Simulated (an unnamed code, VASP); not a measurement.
# One calculation of BaTiO3, two programs

File INCAR:

```
PREC = Accurate
ENCUT = 520
EDIFF = 1E-6
ISMEAR = -1
SIGMA = 0.03
LREAL = False
LASPH = True
NELM = 100
ALGO = Normal
ISIF = 2
LWAVE = False
LCHARG = False
GGA = PS
NBANDS = 28
```

KPOINTS

```
Automatic mesh
0
Gamma
  7 7 7
```

Contents of POSCAR:

```
BaTiO3
1.0
    3.9998000000      0.0599970000      0.0599970000
    0.0599970000      3.9998000000      0.0599970000
    0.0602700000      0.0602700000      4.0180000000
Ba Ti O
1 1 3
Direct
    0.0000000000      0.0000000000      0.0000000000
    0.5000000000      0.5000000000      0.5000000000
    0.5000000000      0.5000000000      0.0000000000
    0.5000000000      0.0000000000      0.5000000000
    0.0000000000      0.5000000000      0.5000000000
```

Input for the unnamed code:

```yaml
crystal:
  lattice:
    - [3.9998, 0.059997, 0.059997]
    - [0.059997, 3.9998, 0.059997]
    - [0.06027, 0.06027, 4.018]
  atoms:
    - { symbol: Ba, position: [0.0, 0.0, 0.0] }
    - { symbol: Ti, position: [0.5, 0.5, 0.5] }
    - { symbol: O, position: [0.5, 0.5, 0.0] }
    - { symbol: O, position: [0.5, 0.0, 0.5] }
    - { symbol: O, position: [0.0, 0.5, 0.5] }
kpoints:
  mp_grid: { grid: [7, 7, 7] }
  band_path:
    path:
      - [0.0, 0.0, 0.0]
      - [0.4857550193, -0.4857550193, 0.0]
      - [-0.4857550193, -0.5142449807, 0.0]
      - [-0.5, -0.5, 0.0]
      - [0.0, 0.0, 0.0]
      - [-0.5, -0.5, -0.5]
      - [-0.4715745629, -0.5284254371, -0.5]
      - [0.4715745629, -0.4715745629, -0.5]
      - [0.0, 0.0, -0.5]
    npoints: 5
scf:
  occupations: { method: fermi_dirac, width: 0.03 }
hamiltonian:
  xc: pbesol
  pseudopotentials: { kind: all_electron, lapw: { basis_error: 0.001 } }
output:
  forces: true
  stress: true
  eigenvalues: true
```

Change from the starting cell: equal xy, yz and zx shear strains of +3 %.

Alike in both runs: task single point; functional PBEsol; k mesh 7 × 7 × 7; occupations fermi-dirac, width 0.03 eV; no spin polarisation.

```csv
,VASP,unnamed code
version,VASP 6.6.1,unnamed code
potentials or method,"VASP PAW PBE potentials, release 64 (Ba_sv, Ti_sv, O), cutoff 520 eV","all-electron LAPW, scalar-relativistic"
```

The unnamed code gave:

```
gap on the k mesh at the Fermi level (eV)                     : 1.69
pressure (GPa)                                                : -4.3
traceless stress, the component that is largest in VASP (GPa) : -3.55
```

Q: Which values does VASP return?

A: gap on the k mesh at the Fermi level (eV): 1.65; pressure (GPa): -2.5; traceless stress, the component that is largest in VASP (GPa): -3.67.

VASP's potentials were made for PBE, not for PBEsol. The unnamed code ran all-electron here, and VASP with PAW potentials.

Neither program's run includes spin-orbit coupling.

Time and hardware:

- unnamed code: 64 s of wall time on 2 threads of an Intel Xeon Platinum 8488C (Sapphire Rapids), started by `dft run input.yaml --threads 2 --pin off --max-ram 8192MiB --backend cpu --events-out ev --progress --plain --runs-dir out`.

Each time is that of a single run on a host shared with other jobs, which can slow it. A time includes anything else that the run computed. The unnamed code was a development build.
